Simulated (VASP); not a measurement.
# Sr (P6_3/mmc) in VASP: relaxation of cell and atoms with PBE

Aim: the relaxation of cell and atoms of Sr with PBE.

Program: VASP 6.6.1. These are calculated values, not measurements. Logs are shortened: lines on timing, memory, paths and dates and some standing lists are left out, and cuts for length are marked.

## Step 1: The cell of the first run

Symmetry: P6_3/mmc, No. 194, hexagonal system. The conventional cell has a = 4.272 Å, b = 4.272 Å, c = 6.935 Å, α = 90.00°, β = 90.00°, γ = 120.00°. Sr (site symmetry -6m2) has 12 Sr at 4.26 to 4.27 Å within 5.6 Å.

This isn't the form of Sr at room conditions, which is fcc.

## Step 2: Relaxation of cell and atoms, PBE

INCAR

```
SYSTEM = Sr
PREC = Accurate ; ENCUT = 600
EDIFF = 1E-6 ; ISMEAR = 0
SIGMA = 0.1 ; LREAL = .FALSE.
LASPH = .TRUE. ; NELM = 100
ALGO = Fast ; ISIF = 3
LWAVE = .FALSE. ; LCHARG = .FALSE.
GGA = PE ; IBRION = 2
NSW = 80 ; EDIFFG = -0.01
```

KPOINTS

```
Automatic mesh
0
G
  12 12 6
  0 0 0
```

POSCAR

```
Sr
1.0
    4.2717868169      0.0000000000      0.0000000000
   -2.1358934085      3.6994759030      0.0000000000
    0.0000000000      0.0000000000      6.9352950146
Sr
2
Direct
    0.3333333333      0.6666666667      0.2500000000
    0.6666666667      0.3333333333      0.7500000000
```

Potentials or basis: VASP PAW PBE potentials, release 64 (Sr_sv).

Launch:

```sh
$ cat potpaw_PBE.64/Sr_sv/POTCAR > POTCAR
$ mpirun -np 1 vasp_std > vasp.out
```

OUTCAR:

```text
SYSTEM = Sr
   PREC = Accurate
   ENCUT = 600
   EDIFF = 1E-6
   ISMEAR = 0
   LREAL = .FALSE.
   LASPH = .TRUE.
   NELM = 100
   ISIF = 3
   GGA = PE
   IBRION = 2
   NSW = 80
   EDIFFG = -0.01

 ion  position               nearest neighbor table
   1  0.333  0.667  0.250-   2 4.26   2 4.26   2 4.26   2 4.26   2 4.26   2 4.26
   2  0.667  0.333  0.750-   1 4.26   1 4.26   1 4.26   1 4.26   1 4.26   1 4.26

  LATTYP: Found a hexagonal cell.
 ALAT       =     4.2717868169
 C/A-ratio  =     1.6235114981

  Lattice vectors:

 A1 = (   4.2717868169,   0.0000000000,   0.0000000000)
 A2 = (  -2.1358934085,   3.6994759030,   0.0000000000)
 A3 = (   0.0000000000,   0.0000000000,   6.9352950146)

Analysis of symmetry for initial positions (statically):
=====================================================================
 Subroutine PRICEL returns:
 Original cell was already a primitive cell.

 Routine SETGRP: Setting up the symmetry group for a
 hexagonal supercell.

 Subroutine GETGRP returns: Found 24 space group operations
 (whereof 12 operations were pure point group operations)
 out of a pool of 24 trial point group operations.

The static configuration has the point symmetry D_3d.
 The point group associated with its full space group is D_6h.

Analysis of symmetry for dynamics (positions and initial velocities):
=====================================================================
 Subroutine PRICEL returns:
 Original cell was already a primitive cell.

 Routine SETGRP: Setting up the symmetry group for a
 hexagonal supercell.

 Subroutine GETGRP returns: Found 24 space group operations
 (whereof 12 operations were pure point group operations)
 out of a pool of 24 trial point group operations.

The dynamic configuration has the point symmetry D_3d.
 The point group associated with its full space group is D_6h.

 Subroutine INISYM returns: Found 24 space group operations
 (whereof 12 operations are pure point group operations),
 and found     1 'primitive' translations

----------------------------------------------------------------------------------------

                                     Primitive cell

  volume of cell :     109.6010

  direct lattice vectors                    reciprocal lattice vectors
     4.271786817  0.000000000  0.000000000     0.234094079  0.135154279  0.000000000
    -2.135893408  3.699475903  0.000000000     0.000000000  0.270308559  0.000000000
     0.000000000  0.000000000  6.935295015     0.000000000  0.000000000  0.144189973

  length of vectors
     4.271786817  4.271786817  6.935295015     0.270308559  0.270308559  0.144189973

  position of ions in fractional coordinates (direct lattice)
     0.333333333  0.666666667  0.250000000
     0.666666667  0.333333333  0.750000000

  ion indices of the primitive-cell ions
   primitive index   ion index
                 1           1
                 2           2

----------------------------------------------------------------------------------------

 KPOINTS: Automatic mesh

Automatic generation of k-mesh.
 Grid dimensions read from file:
 generate k-points for:   12   12    6

 Generating k-lattice:

  Cartesian coordinates                     Fractional coordinates (reciprocal lattice)
     0.019507840  0.011262857  0.000000000     0.083333333  0.000000000  0.000000000
     0.000000000  0.022525713  0.000000000     0.000000000  0.083333333  0.000000000
     0.000000000  0.000000000  0.024031662     0.000000000  0.000000000  0.166666667

  Length of vectors
     0.022525713  0.022525713  0.024031662

  Shift w.r.t. Gamma in fractional coordinates (k-lattice)
     0.000000000  0.000000000  0.000000000

 Subroutine IBZKPT returns following result:
 ===========================================

 Found     76 irreducible k-points:

 Following reciprocal coordinates:
            Coordinates               Weight
  0.000000  0.000000  0.000000      1.000000
  0.083333  0.000000  0.000000      6.000000
  0.166667  0.000000  0.000000      6.000000
  0.250000  0.000000  0.000000      6.000000
  0.333333  0.000000  0.000000      6.000000
  0.416667  0.000000  0.000000      6.000000
[... 16 lines left out ...]
  0.250000  0.000000  0.166667     12.000000
  0.333333  0.000000  0.166667     12.000000
 [... further k-points ...]
   k-points           NKPTS =     76   k-points in BZ     NKDIM =     76   number of bands    NBANDS=     14
   number of dos      NEDOS =    301   number of ions     NIONS =      2
   total plane-waves  NPLWV =  72576
   dimension x,y,z NGX =    36 NGY =   36 NGZ =   56
   dimension x,y,z NGXF=    72 NGYF=   72 NGZF=  112
   ions per type =               2
   NGX,Y,Z   is equivalent  to a cutoff of  14.01, 14.01, 13.42 a.u.
   NGXF,Y,Z  is equivalent  to a cutoff of  28.02, 28.02, 26.85 a.u.
 SYSTEM =  Sr
   PREC   = accura    normal or accurate (medium, high low for compatibility)
   ISTART =      0    job   : 0-new  1-cont  2-samecut
   ICHARG =      2    charge: 1-file 2-atom 10-const
   ISPIN  =      1    spin polarized calculation?
   LNONCOLLINEAR =      F non collinear calculations
   LSORBIT =      F    spin-orbit coupling
   LASPH  =      T    aspherical Exc in radial PAW
   ENCUT  =  600.0 eV  44.10 Ry    6.64 a.u.   8.53  8.53 13.85*2*pi/ulx,y,z
   NELM   =    100;   NELMIN=  2; NELMDL= -5     # of ELM steps
   EDIFF  = 0.1E-05   stopping-criterion for ELM
   LREAL  =      F    real-space projection
   EDIFFG = -.1E-01   stopping-criterion for IOM
   NSW    =     80    number of steps for IOM
   IBRION =      2    ionic relax: 0-MD 1-quasi-New 2-CG
   NFREE  =      1    steps in history (QN), initial steepest desc. (CG)
   ISIF   =      3    stress and relaxation
   ISYM   =      2    0-nonsym 1-usesym 2-fastsym
   POTIM  = 0.5000    time-step for ionic-motion
   TEBEG  =    0.0;   TEEND  =   0.0 temperature during run
   PSTRESS=    0.0 pullay stress
   NELECT =      20.0000    total number of electrons
   NUPDOWN=      -1.0000    fix difference up-down
   EMIN   =  10.00;   EMAX   =-10.00  energy-range for DOS
   EFERMI =   0.00;   METHOD = LEGACY
   ISMEAR =     0;   SIGMA  =   0.10  broadening in eV -4-tet -1-fermi 0-gaus
   EFERMI_NEDOS =   21; number of points for ismear=-14 and -15
   IALGO  =     68    algorithm
   IMIX   =      4    mixing-type and parameters
     AMIX     =   0.40;   BMIX     =  1.00
     AMIX_MAG =   1.60;   BMIX_MAG =  1.00
  volume/ion in A,a.u.               =      54.80       369.81
  Fermi-wavevector in a.u.,A,eV,Ry     =   0.928567  1.754737 11.731443  0.862237
  Thomas-Fermi vector in A             =   2.054757
   LORBIT       =      0    0 simple, 1 ext, 2 COOP (PROOUT), +10 PAW based schemes
   GGA     = PE    functional components
   LHFCALC =     F    Hartree Fock is set to
   AEXX    =    0.0000 exact exchange contribution
   IVDW    =     0    specifies the selected vdW correction
   LEPSILON=     F    determine dielectric tensor
   LRPA    =     F    only Hartree local field effects (RPA)
 conjugate gradient relaxation of ions
 non-spin polarized calculation
 RMM-DIIS sequential band-by-band and
 Gauss-broadening in eV      SIGMA  =   0.10
  energy-cutoff  :      600.00
  volume of cell :      109.60
 maximum number of plane-waves:      3694
 NGX is ok and might be reduce to    36
   NGX = 17   NGY = 17   NGZ = 27

--------------------------------------- Ionic step        1  -------------------------------------------

 number of electron      20.0000001 magnetization

 Free energy of the ion-electron system (eV)
  ---------------------------------------------------
  ext. energy  EPLUGINS =         0.00000000
  ---------------------------------------------------
  free energy    TOTEN  =        -3.27354171 eV

  energy without entropy =       -3.26101190  energy(sigma->0) =       -3.26727680

------------------------ aborting loop because EDIFF is reached ----------------------------------------

  FORCE on cell =-STRESS in cart. coord.  units (eV):
  Direction    XX          YY          ZZ          XY          YZ          ZX
  --------------------------------------------------------------------------------------
  -------------------------------------------------------------------------------------
  Total        0.0302905      0.0302905      0.1887767     -0.0000000     -0.0000000      0.0000000
  in kB        0.4427942      0.4427942      2.7595877     -0.0000000     -0.0000000      0.0000000
  external PRESSURE =       1.2150587 kB  Pullay stress =       0.0000000 kB
[... 165 lines left out ...]
  energy  without entropy=       -3.2620996004  energy(sigma->0) =       -3.26831902

--------------------------------------- Ionic step        6  -------------------------------------------

 number of electron      20.0000000 magnetization

 Free energy of the ion-electron system (eV)
  ---------------------------------------------------
  ext. energy  EPLUGINS =         0.00000000
  ---------------------------------------------------
  free energy    TOTEN  =        -3.27460827 eV

  energy without entropy =       -3.26213016  energy(sigma->0) =       -3.26836922

 E-fermi :   1.5773     XC(G=0):  -7.3259

 val. band max:        1.5758014106   @ k =   0.3333   0.0000   0.0000
 cond. band min:       1.5775601062   @ k =   0.1667   0.1667   0.0000
 fundamental gap:      0.0017586956
 Fermi energy:         1.5773482054

 k-point     1 :       0.0000    0.0000    0.0000
  band No.  band energies     occupation
      1     -35.0752      2.00000
      2     -35.0621      2.00000
      3     -17.1499      2.00000
      4     -16.9910      2.00000
      5     -16.9910      2.00000
      6     -16.9655      2.00000
      7     -16.9655      2.00000
      8     -16.9622      2.00000
      9      -2.0793      2.00000
     10       0.4198      2.00000
     11       1.5939      0.81500
     12       3.8367      0.00000
     13       3.8550      0.00000
     14       3.8550      0.00000
[... 375 lines left out ...]
 k-point    24 :       0.3333    0.0000    0.1667
  band No.  band energies     occupation
      1     -35.0651      2.00000
      2     -35.0586      2.00000
      3     -17.1162      2.00000
      4     -17.0854      2.00000
      5     -17.0688      2.00000
      6     -17.0214      2.00000
      7     -16.9891      2.00000
      8     -16.9879      2.00000
      9      -0.5669      2.00000
     10       1.1193      2.00000
     11       1.8878      0.00001
     12       2.1180      0.00000
     13       3.1686      0.00000
     14       3.2359      0.00000

 [... further k-points ...]

------------------------ aborting loop because EDIFF is reached ----------------------------------------

  FORCE on cell =-STRESS in cart. coord.  units (eV):
  Direction    XX          YY          ZZ          XY          YZ          ZX
  --------------------------------------------------------------------------------------
  -------------------------------------------------------------------------------------
  Total       -0.0138020     -0.0138020      0.0134684      0.0000000     -0.0000000      0.0000000
  in kB       -0.1994195     -0.1994195      0.1945988      0.0000000     -0.0000000      0.0000000
  external PRESSURE =      -0.0680801 kB  Pullay stress =       0.0000000 kB
[... 17 lines left out ...]
  FREE ENERGIE OF THE ION-ELECTRON SYSTEM (eV)
  ---------------------------------------------------
  free  energy   TOTEN  =        -3.2746082708 eV

  energy  without entropy=       -3.2621301603  energy(sigma->0) =       -3.26836922

 reached required accuracy - stopping structural energy minimisation
```

Wall time 6.8 min (1 thread of Intel Xeon Platinum 8488C (Sapphire Rapids), shared host); peak memory 0.36 GiB.

What came out:

* Free energy: -3.2746 eV
* Relaxed volume: 55.44 Å³/atom
* Relaxed cell: a = 4.274 Å, b = 4.274 Å, c = 7.010 Å, α = 90.00°, β = 90.00°, γ = 120.00°
* Space group after relaxing (to 0.1 Å): P6_3/mmc (No. 194)
* Energy gained by relaxing: 0.5 meV/atom
* Ionic steps: 6
* Pressure after relaxing: 0.0 GPa
* Band gap on the k mesh: zero (bands 10 and 11 overlap by 0.28 eV)

Step by step:
| step | energy change (eV) | largest force (eV/Å) | pressure (GPa) | volume (Å³) |
| --- | --- | --- | --- | --- |
| 1 | 0.0000 | 0.0000 | 0.12 | 109.60 |
| 2 | -0.0007 | 0.0000 | 0.08 | 110.26 |
| 3 | -0.0007 | 0.0000 | -0.11 | 111.84 |
| 4 | -0.0010 | 0.0000 | -0.05 | 111.17 |
| 5 | -0.0010 | 0.0000 | -0.03 | 111.03 |
| 6 | -0.0011 | 0.0000 | -0.01 | 110.89 |

Final structure:
```
CELL_PARAMETERS angstrom
4.27399 0.00000 0.00000
-2.13700 3.70139 0.00000
0.00000 0.00000 7.00951
ATOMIC_POSITIONS crystal
Sr 0.33333 0.66667 0.25000
Sr 0.66667 0.33333 0.75000
```

Levels at points of the mesh, in eV from the Fermi level:
```tsv
k point	band 6	band 7	band 8	band 9	band 10	band 11	band 12	band 13	band 14
(0.00, 0.00, 0.00)	-18.54	-18.54	-18.54	-3.66	-1.16	0.02	2.26	2.28	2.28
(0.50, 0.00, 0.00)	-18.61	-18.58	-18.57	-1.13	-0.56	0.06	0.23	1.28	1.85
(0.00, 0.00, 0.50)	-18.56	-18.56	-18.56	-2.73	-2.73	1.24	1.24	2.28	2.28
(0.50, 0.00, 0.50)	-18.59	-18.59	-18.59	-0.82	-0.82	0.22	0.22	1.30	1.30
```
